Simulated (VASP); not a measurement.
# PtS2 in VASP: single point with revPBE+D3(BJ)

Aim: the single point of PtS2 with revPBE+D3(BJ).

Program: VASP 6.6.1. These are calculated values, not measurements. Logs are shortened: lines on timing, memory, paths and dates and some standing lists are left out, and cuts for length are marked.

## 1. The cell of the first run

The cell holds a sheet with vacuum, 3 atoms: a = 3.524 Å, b = 3.524 Å, c = 28.720 Å, α = 90.00°, β = 90.00°, γ = 120.00°.

## 2. Single point, revPBE+D3(BJ)

The input, INCAR:

```
SYSTEM = PtS2
  PREC = Accurate
  ENCUT = 400
  EDIFF = 1E-6
  ISMEAR = 0
  SIGMA = 0.03
  LREAL = .FALSE.
  LASPH = .TRUE.
  NELM = 120
  ALGO = Normal
  ISIF = 2
  LWAVE = .FALSE.
  LCHARG = .TRUE.
  LDIPOL = .TRUE.
  IDIPOL = 3
  DIPOL = 0.5 0.5 0.287
  GGA = RE
  IVDW = 12
  LELF = .TRUE.
  LVHAR = .TRUE.
  LVACPOTAV = .TRUE.
  NBANDS = 18
  GGA_COMPAT = .FALSE.
  NELMDL = -8
```

The input, KPOINTS:

```
Automatic mesh
0
G
  12 12 1
  0 0 0
```

The input, POSCAR:

```
PtS2
1.0
    3.5244169495      0.0000000000      0.0000000000
   -1.7622084748      3.0522346118      0.0000000000
    0.0000000000      0.0000000000     28.7200000024
S Pt
2 1
Direct
    0.3333333333      0.6666666667      0.2428629131
    0.6666666667      0.3333333333      0.3302568640
    0.0000000000      0.0000000000      0.2865598886
```

Potentials or basis: VASP PAW PBE potentials, release 64 (S, Pt).

Command:

```bash
> cat potpaw_PBE.64/S/POTCAR potpaw_PBE.64/Pt/POTCAR > POTCAR
> mpirun -np 1 vasp_std > vasp.out
```

OUTCAR:

```text
SYSTEM = PtS2
   PREC = Accurate
   ENCUT = 400
   EDIFF = 1E-6
   ISMEAR = 0
   LREAL = .FALSE.
   LASPH = .TRUE.
   NELM = 120
   ISIF = 2
   GGA = RE
   IVDW = 12
   NELMDL = -8
 IVDW          = 12

 ion  position               nearest neighbor table
   1  0.333  0.667  0.243-   3 2.39   3 2.39   3 2.39
   2  0.667  0.333  0.330-   3 2.39   3 2.39   3 2.39
   3  0.000  0.000  0.287-   2 2.39   2 2.39   2 2.39   1 2.39   1 2.39   1 2.39

  LATTYP: Found a hexagonal cell.
 ALAT       =     3.5244169495
 C/A-ratio  =     8.1488655894

  Lattice vectors:

 A1 = (   3.5244169495,   0.0000000000,   0.0000000000)
 A2 = (  -1.7622084748,   3.0522346118,   0.0000000000)
 A3 = (   0.0000000000,   0.0000000000,  28.7200000024)

Analysis of symmetry for initial positions (statically):
=====================================================================
 Subroutine PRICEL returns:
 Original cell was already a primitive cell.

 Routine SETGRP: Setting up the symmetry group for a
 hexagonal supercell.

 Subroutine GETGRP returns: Found 12 space group operations
 (whereof  6 operations were pure point group operations)
 out of a pool of 24 trial point group operations.

The static configuration has the point symmetry C_3v.
 The point group associated with its full space group is D_3d.

Analysis of symmetry for dynamics (positions and initial velocities):
=====================================================================
 Subroutine PRICEL returns:
 Original cell was already a primitive cell.

 Routine SETGRP: Setting up the symmetry group for a
 hexagonal supercell.

 Subroutine GETGRP returns: Found 12 space group operations
 (whereof  6 operations were pure point group operations)
 out of a pool of 24 trial point group operations.

The dynamic configuration has the point symmetry C_3v.
 The point group associated with its full space group is D_3d.

 Subroutine INISYM returns: Found 12 space group operations
 (whereof  6 operations are pure point group operations),
 and found     1 'primitive' translations

----------------------------------------------------------------------------------------

                                     Primitive cell

  volume of cell :     308.9510

  direct lattice vectors                    reciprocal lattice vectors
     3.524416949  0.000000000  0.000000000     0.283734874  0.163814406  0.000000000
    -1.762208475  3.052234612  0.000000000     0.000000000  0.327628812  0.000000000
     0.000000000  0.000000000 28.720000002     0.000000000  0.000000000  0.034818942

  length of vectors
     3.524416949  3.524416950 28.720000002     0.327628812  0.327628812  0.034818942

  position of ions in fractional coordinates (direct lattice)
     0.333333333  0.666666667  0.242862913
     0.666666667  0.333333333  0.330256864
     0.000000000  0.000000000  0.286559889

  ion indices of the primitive-cell ions
   primitive index   ion index
                 1           1
                 2           2
                 3           3

----------------------------------------------------------------------------------------

 KPOINTS: Automatic mesh

Automatic generation of k-mesh.
 Grid dimensions read from file:
 generate k-points for:   12   12    1

 Generating k-lattice:

  Cartesian coordinates                     Fractional coordinates (reciprocal lattice)
     0.023644573  0.013651201  0.000000000     0.083333333 -0.000000000  0.000000000
     0.000000000  0.027302401  0.000000000     0.000000000  0.083333333  0.000000000
     0.000000000  0.000000000  0.034818942     0.000000000  0.000000000  1.000000000

  Length of vectors
     0.027302401  0.027302401  0.034818942

  Shift w.r.t. Gamma in fractional coordinates (k-lattice)
     0.000000000  0.000000000  0.000000000

 Subroutine IBZKPT returns following result:
 ===========================================

 Found     19 irreducible k-points:

 Following reciprocal coordinates:
            Coordinates               Weight
  0.000000  0.000000  0.000000      1.000000
  0.083333  0.000000  0.000000      6.000000
  0.166667 -0.000000  0.000000      6.000000
  0.250000  0.000000  0.000000      6.000000
  0.333333  0.000000  0.000000      6.000000
  0.416667 -0.000000  0.000000      6.000000
[... 11 lines left out ...]
  0.333333  0.250000  0.000000     12.000000
  0.333333  0.333333  0.000000      2.000000
   k-points           NKPTS =     19   k-points in BZ     NKDIM =     19   number of bands    NBANDS=     18
   number of dos      NEDOS =    301   number of ions     NIONS =      3
   total plane-waves  NPLWV = 110592
   dimension x,y,z NGX =    24 NGY =   24 NGZ =  192
   dimension x,y,z NGXF=    48 NGYF=   48 NGZF=  384
   ions per type =               2   1
   NGX,Y,Z   is equivalent  to a cutoff of  11.32, 11.32, 11.11 a.u.
   NGXF,Y,Z  is equivalent  to a cutoff of  22.64, 22.64, 22.23 a.u.
 SYSTEM =  PtS2
   PREC   = accura    normal or accurate (medium, high low for compatibility)
   ISTART =      0    job   : 0-new  1-cont  2-samecut
   ICHARG =      2    charge: 1-file 2-atom 10-const
   ISPIN  =      1    spin polarized calculation?
   LNONCOLLINEAR =      F non collinear calculations
   LSORBIT =      F    spin-orbit coupling
   LASPH  =      T    aspherical Exc in radial PAW
   ENCUT  =  400.0 eV  29.40 Ry    5.42 a.u.   5.75  5.75 46.84*2*pi/ulx,y,z
   NELM   =    120;   NELMIN=  2; NELMDL= -8     # of ELM steps
   EDIFF  = 0.1E-05   stopping-criterion for ELM
   LREAL  =      F    real-space projection
[... 7 lines left out ...]
   TEBEG  =    0.0;   TEEND  =   0.0 temperature during run
   PSTRESS=    0.0 pullay stress
   NELECT =      22.0000    total number of electrons
   NUPDOWN=      -1.0000    fix difference up-down
   EMIN   =  10.00;   EMAX   =-10.00  energy-range for DOS
   EFERMI =   0.00;   METHOD = LEGACY
   ISMEAR =     0;   SIGMA  =   0.03  broadening in eV -4-tet -1-fermi 0-gaus
   EFERMI_NEDOS =   21; number of points for ismear=-14 and -15
   IALGO  =     38    algorithm
   IMIX   =      4    mixing-type and parameters
     AMIX     =   0.40;   BMIX     =  1.00
     AMIX_MAG =   1.60;   BMIX_MAG =  1.00
  volume/ion in A,a.u.               =     102.98       694.97
  Fermi-wavevector in a.u.,A,eV,Ry     =   0.678556  1.282285  6.264647  0.460439
  Thomas-Fermi vector in A             =   1.756495
   LORBIT       =      0    0 simple, 1 ext, 2 COOP (PROOUT), +10 PAW based schemes
   GGA     = RE    functional components
   LHFCALC =     F    Hartree Fock is set to
   AEXX    =    0.0000 exact exchange contribution
   IVDW    =    12    specifies the selected vdW correction
   LEPSILON=     F    determine dielectric tensor
   LRPA    =     F    only Hartree local field effects (RPA)
 non-spin polarized calculation
 Gauss-broadening in eV      SIGMA  =   0.03
  energy-cutoff  :      400.00
  volume of cell :      308.95
 maximum number of plane-waves:      5664
 NGX is ok and might be reduce to    24

 dipolmoment           0.000000      0.000000     -0.000000 electrons x Angstroem

 number of electron      21.9999997 magnetization

 dipolmoment           0.000000      0.000000      0.000000 electrons x Angstroem

 Free energy of the ion-electron system (eV)
  ---------------------------------------------------
  ext. energy  EPLUGINS =         0.00000000
  ---------------------------------------------------
  free energy    TOTEN  =       -14.41330793 eV

  energy without entropy =      -14.41330793  energy(sigma->0) =      -14.41330793

 E-fermi :  -3.9317     XC(G=0):  -2.3224

 val. band max:       -4.0835358658   @ k =   0.0833   0.0833   0.0000
 cond. band min:      -2.2154385616   @ k =   0.2500   0.0000   0.0000
 fundamental gap:      1.8680973042
 Fermi energy:        -3.9316984506

 k-point     1 :       0.0000    0.0000    0.0000
  band No.  band energies     occupation
      1     -18.1124      2.00000
      2     -15.9523      2.00000
      3      -9.5820      2.00000
      4      -9.5820      2.00000
      5      -9.3909      2.00000
      6      -6.9539      2.00000
[... 10 lines left out ...]
     17       2.1871      0.00000
     18       2.6008      0.00000

 k-point     2 :       0.0833    0.0000    0.0000
  band No.  band energies     occupation
      1     -18.0242      2.00000
      2     -15.9686      2.00000
      3      -9.5817      2.00000
      4      -9.5280      2.00000
      5      -9.3079      2.00000
      6      -7.0876      2.00000
[... 10 lines left out ...]
     17       2.5108      0.00000
     18       2.7761      0.00000

 k-point     3 :       0.1667   -0.0000    0.0000
  band No.  band energies     occupation
      1     -17.7703      2.00000
      2     -16.0135      2.00000
      3      -9.5591      2.00000
      4      -9.3852      2.00000
      5      -9.0707      2.00000
      6      -7.5338      2.00000
[... 10 lines left out ...]
     17       2.9619      0.00000
     18       3.0357      0.00000

 k-point     4 :       0.2500    0.0000    0.0000
  band No.  band energies     occupation
      1     -17.3877      2.00000
      2     -16.0742      2.00000
      3      -9.5037      2.00000
      4      -9.2146      2.00000
      5      -8.7753      2.00000
      6      -8.1590      2.00000
[... 270 lines left out ...]
      4      -9.1912      2.00000
      5      -8.6128      2.00000
      6      -7.8588      2.00000
[... 10 lines left out ...]
     17       5.2225      0.00000
     18       5.2279      0.00000

 k-point    18 :       0.3333    0.2500    0.0000
  band No.  band energies     occupation
      1     -16.2653      2.00000
      2     -16.1737      2.00000
      3      -9.7733      2.00000
      4      -9.2275      2.00000
      5      -8.7370      2.00000
      6      -7.6610      2.00000
[... 10 lines left out ...]
     17       5.3990      0.00000
     18       5.8364      0.00000

 k-point    19 :       0.3333    0.3333    0.0000
  band No.  band energies     occupation
      1     -16.1843      2.00000
      2     -16.1843      2.00000
      3      -9.4203      2.00000
      4      -9.2447      2.00000
      5      -9.2447      2.00000
      6      -7.5540      2.00000
[... 10 lines left out ...]
     17       5.5016      0.00000
     18       5.6277      0.00000

------------------------ aborting loop because EDIFF is reached ----------------------------------------

 Edisp (eV)   -1.71030

 E8    (eV) :    -1.1980

  FORCE on cell =-STRESS in cart. coord.  units (eV):
  Direction    XX          YY          ZZ          XY          YZ          ZX
  --------------------------------------------------------------------------------------
  -------------------------------------------------------------------------------------
  Total      -0.21128    -0.21128    -0.14726     0.00000     0.00000    -0.00000
  in kB      -1.09567    -1.09567    -0.76370     0.00000     0.00000    -0.00000
  external pressure =       -0.99 kB  Pullay stress =        0.00 kB

 VOLUME and BASIS-vectors are now :
 -----------------------------------------------------------------------------
  energy-cutoff  :      400.00
  volume of cell :      308.95
      direct lattice vectors                 reciprocal lattice vectors
     3.524416949  0.000000000  0.000000000     0.283734874  0.163814406  0.000000000
    -1.762208475  3.052234612  0.000000000     0.000000000  0.327628812  0.000000000
     0.000000000  0.000000000 28.720000002     0.000000000  0.000000000  0.034818942

 POSITION                                       TOTAL-FORCE (eV/Angst)
 -----------------------------------------------------------------------------------
     -0.00000      2.03482      6.97502        -0.000000      0.000000      0.047418
      1.76221      1.01741      9.48498        -0.000000      0.000000     -0.047418
      0.00000      0.00000      8.23000         0.000000      0.000000     -0.000000
 -----------------------------------------------------------------------------------
    total drift:                                0.000000      0.000000      0.000020

  FREE ENERGIE OF THE ION-ELECTRON SYSTEM (eV)
  ---------------------------------------------------
  free  energy   TOTEN  =       -16.1236097276 eV

  energy  without entropy=      -16.1236097276  energy(sigma->0) =      -16.12360973

 vacuum level on the upper side and lower side of the slab         2.158         2.158
```

It took 2.2 min on 1 thread of Intel Xeon 8259CL, shared host; peak memory 0.35 GiB.

What came out:

* Free energy: -16.1236 eV
* Largest force: 0.047 eV/Å
* Band gap on the k mesh: 1.87 eV (least direct gap 2.03 eV)
* Dispersion energy per atom: -0.570 eV

Forces in eV/Å, atoms in the order of the input:
```
S    0.000  0.000  0.047
S    0.000  0.000 -0.047
Pt   0.000  0.000  0.000
```

Levels at points of the mesh, in eV from the valence-band top:
```tsv
k point	band 8	band 9	band 10	band 11	band 12	band 13	band 14	band 15
(0.00, 0.00, 0.00)	-0.87	-0.72	-0.20	-0.20	3.25	3.25	5.42	5.72
(0.50, 0.00, 0.00)	-2.11	-1.90	-1.65	-1.47	2.94	3.03	5.60	6.84
```

Caveat: the PAW data sets were made with another functional, which shifts forces and pressure a little; spin-orbit coupling is left out, which moves the levels of the heavy elements.
